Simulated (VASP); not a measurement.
Wanted: the native input for a VASP 6.6.1 run.

```
Task                   : single point
Functional             : r2SCAN
Potentials or basis    : VASP PAW PBE potentials, release 64 (Fe, Ni)
Cutoff                 : 520 eV
k mesh                 : 13 × 13 × 9
Occupations            : fermi-dirac, width 0.1 eV
Spin                   : no spin polarisation
Dipole correction      : no
Further INCAR settings : ALGO = Normal; EDIFF = 1e-06; NBANDS = 16
```

Crystal: FeNi.

```xyz
2
Lattice="2.5298 0.0000 0.0000 0.0000 2.5298 0.0000 0.0000 0.0000 3.5774" Properties=species:S:1:pos:R:3 pbc="T T T"
Fe    0.0000    0.0000    0.0000
Ni    1.2649    1.2649    1.7887
```

One way to write it, as run:

POSCAR

```
FeNi
1.0
    2.5297590000      0.0000000000      0.0000000000
    0.0000000000      2.5297590000      0.0000000000
    0.0000000000      0.0000000000      3.5774170000
Fe Ni
1 1
Direct
    0.0000000000      0.0000000000      0.0000000000
    0.5000000000      0.5000000000      0.5000000000
```

INCAR.step1

```
PREC = Accurate
ENCUT = 520
ISMEAR = -1
SIGMA = 0.1
LREAL = F
LASPH = T
NELM = 100
NBANDS = 16
GGA = PE
ALGO = Normal
EDIFF = 1E-4
LWAVE = T
LCHARG = F
```

INCAR.step2

```
PREC = Accurate
ENCUT = 520
EDIFF = 1E-6
ISMEAR = -1
SIGMA = 0.1
LREAL = F
LASPH = T
NELM = 100
ALGO = Normal
ISIF = 2
LWAVE = F
LCHARG = F
METAGGA = R2SCAN
LMIXTAU = T
NBANDS = 16
ISTART = 1
```

KPOINTS

```
Automatic mesh
0
Gamma
  13 13 9
```

Potentials or basis: VASP PAW PBE potentials, release 64 (Fe, Ni).

The run is started by

```bash
$ cat potpaw_PBE.64/Fe/POTCAR potpaw_PBE.64/Ni/POTCAR > POTCAR
$ cp INCAR.step1 INCAR
$ mpirun -np 1 vasp_std > vasp.out
$ cp INCAR.step2 INCAR
$ mpirun -np 1 vasp_std > vasp.out
```

It gave:

| Item | Value |
| --- | --- |
| Pressure | -23.0 GPa |
| Band gap on the k mesh | zero (bands 9 and 10 overlap by 0.92 eV) |

Caveat: the cell stands under tension; the PAW data sets were made with another functional, which shifts forces and pressure a little; the run has no spin polarisation.

Run time: 4 min on 1 thread of Intel Xeon 8259CL, with other jobs on the host, peak memory 0.18 GiB.
